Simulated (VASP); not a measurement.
A run of VASP 6.6.1 is set up as follows.

INCAR

```
SYSTEM = MgTe
ALGO = Normal
EDIFF = 1E-7
EDIFFG = -0.01
ENCUT = 600
GGA = PS
GGA_COMPAT = .FALSE.
IBRION = 2
ISIF = 3
ISMEAR = -1
LASPH = .TRUE.
LCHARG = .FALSE.
LREAL = .FALSE.
LWAVE = .FALSE.
NELM = 120
NELMIN = 4
NSW = 60
PREC = Accurate
SIGMA = 0.05
```

KPOINTS

```
k-points
0
G
  7 7 7
  0 0 0
```

File POSCAR:

```
MgTe
1.0
    0.0000000000      3.2319988239      3.2319988239
    3.2319988239      0.0000000000      3.2319988239
    3.2319988239      3.2319988239      0.0000000000
Te Mg
1 1
Direct
    0.2500000000      0.2500000000      0.2500000000
    0.0000000000      0.0000000000      0.0000000000
```

Potentials or basis: VASP PAW PBE potentials, release 64 (Te, Mg).

Command:

```sh
$ cat potpaw_PBE.64/Te/POTCAR potpaw_PBE.64/Mg/POTCAR > POTCAR
$ mpirun -np 1 vasp_std > vasp.out
```

Question: Estimate the space group after relaxing (to 0.05 Å).

Answer: F-43m (No. 216).

Question: Predict the band gap on the k mesh.

Answer: 2.35 eV, direct.

Question: What does it give for the relaxed volume?

Answer: 33.37 Å³/atom.

The path:
| step | energy change (eV) | largest force (eV/Å) | pressure (GPa) | volume (Å³) |
| --- | --- | --- | --- | --- |
| 1 | 0.0000 | 0.0000 | -0.39 | 67.52 |
| 2 | -0.0009 | 0.0000 | 0.04 | 66.73 |

Caveat: the PAW data sets were made with another functional, which shifts forces and pressure a little; spin-orbit coupling is left out, which moves the levels of the heavy elements. A k mesh can miss the band edges.

The PBEsol cell relaxation behind this (2 atoms in its input) took 50 s on one MPI rank of Intel Xeon 8259CL. The host was shared with other jobs.
